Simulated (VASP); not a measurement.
# HfMg3 (Pm-3m) in VASP: notebook, part 2 of 2

VASP 6.6.1.

## 3. Relaxation of cell and atoms, LDA, target pressure 60 GPa, at which the enthalpy is minimised

File INCAR:

```
PREC     = Accurate       # precision mode
ENCUT    = 600            # plane-wave cutoff, eV
EDIFF    = 1E-7           # SCF threshold, eV
ISMEAR   = 1              # smearing method
SIGMA    = 0.05           # smearing width, eV
LREAL    = False          # projectors in reciprocal space
LASPH    = True           # aspherical terms in the spheres
NELM     = 120            # most SCF steps
ALGO     = Normal         # electronic algorithm
ISIF     = 3              # what is computed and relaxed
LWAVE    = False          # write WAVECAR
LCHARG   = False          # write CHGCAR
IBRION   = 2              # ionic algorithm
NSW      = 80             # ionic steps
EDIFFG   = -0.03          # ionic threshold
PSTRESS  = 600.0        
GGA_COMPAT= False        
NELMIN   = 4
```

File KPOINTS:

```
Automatic mesh
0
Gamma
  4 4 4
```

File POSCAR:

```
HfMg3
1.0
    4.4400000000      0.0000000000      0.0000000000
    0.0000000000      4.4400000000      0.0000000000
    0.0000000000      0.0000000000      4.4400000000
Hf Mg
1 3
Direct
    0.0000000000      0.0000000000      0.0000000000
    0.0000000000      0.5000000000      0.5000000000
    0.5000000000      0.0000000000      0.5000000000
    0.5000000000      0.5000000000      0.0000000000
```

Potentials or basis: VASP PAW LDA potentials, release 64 (Hf_pv, Mg).

Launch:

```sh
cat potpaw_LDA.64/Hf_pv/POTCAR potpaw_LDA.64/Mg/POTCAR > POTCAR
mpirun -np 1 vasp_std > vasp.out
```

OUTCAR:

```text
PREC = Accurate
   ENCUT = 600
   EDIFF = 1E-7
   ISMEAR = 1
   LREAL = False
   LASPH = True
   NELM = 120
   ISIF = 3
   IBRION = 2
   NSW = 80
   EDIFFG = -0.03
   PSTRESS = 600.0
   NELMIN = 4

 ion  position               nearest neighbor table
   1  0.000  0.000  0.000-   2 3.14   3 3.14   4 3.14   2 3.14   3 3.14   2 3.14   4 3.14   2 3.14
                             3 3.14   4 3.14   3 3.14   4 3.14
   2  0.000  0.500  0.500-   1 3.14   3 3.14   4 3.14   1 3.14   4 3.14   1 3.14   3 3.14   1 3.14
                             3 3.14   4 3.14   4 3.14   3 3.14
   3  0.500  0.000  0.500-   1 3.14   2 3.14   4 3.14   1 3.14   4 3.14   2 3.14   4 3.14   4 3.14
                             1 3.14   2 3.14   1 3.14   2 3.14
   4  0.500  0.500  0.000-   1 3.14   2 3.14   3 3.14   2 3.14   3 3.14   1 3.14   3 3.14   3 3.14
                             1 3.14   2 3.14   2 3.14   1 3.14

  LATTYP: Found a simple cubic cell.
 ALAT       =     4.4400000000

  Lattice vectors:

 A1 = (   4.4400000000,   0.0000000000,   0.0000000000)
 A2 = (   0.0000000000,   4.4400000000,   0.0000000000)
 A3 = (   0.0000000000,   0.0000000000,   4.4400000000)

Analysis of symmetry for initial positions (statically):
=====================================================================
 Subroutine PRICEL returns:
 Original cell was already a primitive cell.

 Routine SETGRP: Setting up the symmetry group for a
 simple cubic supercell.

 Subroutine GETGRP returns: Found 48 space group operations
 (whereof 48 operations were pure point group operations)
 out of a pool of 48 trial point group operations.

[... 137 lines left out ...]
  energy-cutoff  :      600.00
  volume of cell :       87.53
 maximum number of plane-waves:      2968
 NGX is ok and might be reduce to    36

--------------------------------------- Ionic step        1  -------------------------------------------

 number of electron      15.9999999 magnetization

 Free energy of the ion-electron system (eV)
  ---------------------------------------------------
  ext. energy  EPLUGINS =         0.00000000
  ---------------------------------------------------
  free energy    TOTEN  =       -15.51319025 eV

  energy without entropy =      -15.51608717  energy(sigma->0) =      -15.51415589

 E-fermi :   2.8705     XC(G=0):  -9.5657

 val. band max:        2.8319909767   @ k =   0.5000   0.2500   0.0000
 cond. band min:       2.9185646567   @ k =   0.2500   0.0000   0.0000
 fundamental gap:      0.0865736799
 Fermi energy:         2.8705406799
[... 420 lines left out ...]
  energy  without entropy=      -14.5928200574  energy(sigma->0) =      -14.59296397

  enthalpy is  TOTEN    =         9.6154906856 eV   P V=       24.2085266071

[... ionic steps 4 to 14 ...]

--------------------------------------- Ionic step       15  -------------------------------------------

 number of electron      16.0000001 magnetization

------------------------ aborting loop because EDIFF is reached ----------------------------------------
[... 75 lines left out ...]
--------------------------------------- Ionic step       17  -------------------------------------------

 number of electron      16.0000001 magnetization

 Free energy of the ion-electron system (eV)
  ---------------------------------------------------
  ext. energy  EPLUGINS =         0.00000000
  ---------------------------------------------------
  free energy    TOTEN  =       -11.84260172 eV

  energy without entropy =      -11.83858099  energy(sigma->0) =      -11.84126148

 E-fermi :   6.0910     XC(G=0): -11.5442

 val. band max:        6.0844079123   @ k =   0.5000   0.5000   0.2500
 cond. band min:       6.0917853233   @ k =   0.2500   0.0000   0.0000
 fundamental gap:      0.0073774110
 Fermi energy:         6.0910293909
[... 183 lines left out ...]
  energy  without entropy=      -11.8385809931  energy(sigma->0) =      -11.84126148

  enthalpy is  TOTEN    =         8.1895179248 eV   P V=       20.0321196461

 reached required accuracy - stopping structural energy minimisation
```

OSZICAR:

```text
N       E                     dE             d eps       ncg     rms          rms(c)
DAV:   1     0.254591459835E+02    0.25459E+02   -0.77050E+03   240   0.122E+03
DAV:   2    -0.140017019772E+02   -0.39461E+02   -0.37553E+02   280   0.186E+02
DAV:   3    -0.160661443478E+02   -0.20644E+01   -0.19709E+01   316   0.271E+01
[... 150 lines left out ...]
DAV:   2    -0.118426723317E+02    0.45052E-03   -0.11865E-03   240   0.272E-01    0.803E-02
DAV:   3    -0.118426138020E+02    0.58530E-04   -0.17849E-04   252   0.106E-01    0.228E-02
DAV:   4    -0.118426046393E+02    0.91627E-05   -0.64544E-06   264   0.196E-02    0.161E-02
DAV:   5    -0.118426016983E+02    0.29410E-05   -0.42734E-06   260   0.163E-02    0.105E-02
DAV:   6    -0.118426017213E+02   -0.23061E-07   -0.18657E-07   252   0.310E-03
  17 F= 0.81895179E+01 E0= 0.81908582E+01  d E =-.131826E-02
```

CONTCAR:

```text
HfMg3
   1.00000000000000
     3.7678656815809033   -0.0000000000000000    0.0000000000000000
     0.0000000000000000    3.7678656815809028    0.0000000000000000
    -0.0000000000000000   -0.0000000000000000    3.7678656815809028
  Hf              Mg
     1     3
Direct
     0.0000000000000000    1.0000000000000000    0.0000000000000000
     1.0000000000000000    0.5000000000000000    0.5000000000000000
     0.5000000000000000    0.0000000000000000    0.5000000000000000
     0.5000000000000000    0.5000000000000000    1.0000000000000000

  0.00000000E+00  0.00000000E+00  0.00000000E+00
  0.00000000E+00  0.00000000E+00  0.00000000E+00
  0.00000000E+00  0.00000000E+00  0.00000000E+00
  0.00000000E+00  0.00000000E+00  0.00000000E+00
```

It took 2.9 min on 1 thread of Intel Xeon 8481C, shared host; peak memory 0.21 GiB.

What came out:

* Free energy: -11.8426 eV
* Relaxed volume: 13.37 Å³/atom
* Relaxed cell: a = 3.768 Å, b = 3.768 Å, c = 3.768 Å, α = 90.00°, β = 90.00°, γ = 90.00°
* Space group after relaxing (to 0.1 Å): Pm-3m (No. 221)
* Energy change on relaxing (the run minimises the enthalpy): +917.6 meV/atom
* Ionic steps: 17
* Pressure after relaxing: 60.1 GPa
* Band gap on the k mesh: zero (bands 8 and 9 overlap by 2.04 eV)

Step by step:
```
step  energy change (eV)  largest force (eV/Å)  pressure (GPa)  volume (Å³)
   1              0.0000                0.0000           -4.00        87.53
   2             95.9717                0.0000         1621.15        16.93
   3              0.9202                0.0000           23.17        64.64
   4              1.9815                0.0000           38.48        59.04
   5              3.7413                0.0000           60.92        53.30
   6              3.5264                0.0000           58.37        53.88
   7              3.5317                0.0000           58.44        53.87
   8              3.5477                0.0000           58.63        53.82
   9              3.5478                0.0000           58.63        53.82
  10              3.5483                0.0000           58.64        53.82
  11              3.5493                0.0000           58.65        53.82
  12              3.5512                0.0000           58.67        53.81
  13              3.5550                0.0000           58.68        53.80
  14              3.5626                0.0000           58.81        53.78
  15              3.5779                0.0000           58.99        53.74
  16              3.6087                0.0000           59.36        53.66
  17              3.6706                0.0000           60.10        53.49
```

Final structure:
```yaml
crystal:
  lattice:
    - [3.76787, 0.00000, 0.00000]
    - [0.00000, 3.76787, 0.00000]
    - [0.00000, 0.00000, 3.76787]
  atoms:
    - { symbol: Hf, position: [0.00000, 0.00000, 0.00000] }
    - { symbol: Mg, position: [0.00000, 0.50000, 0.50000] }
    - { symbol: Mg, position: [0.50000, 0.00000, 0.50000] }
    - { symbol: Mg, position: [0.50000, 0.50000, 0.00000] }
```

Caveat: the cell is relaxed towards a set pressure, so the run minimises the enthalpy, not the energy; the volume moved by over 15 % at a fixed basis, so the end points are rough; spin-orbit coupling is left out, which moves the levels of the heavy elements.

The gap in the log of VASP goes by the Fermi energy; the results here count the filled bands.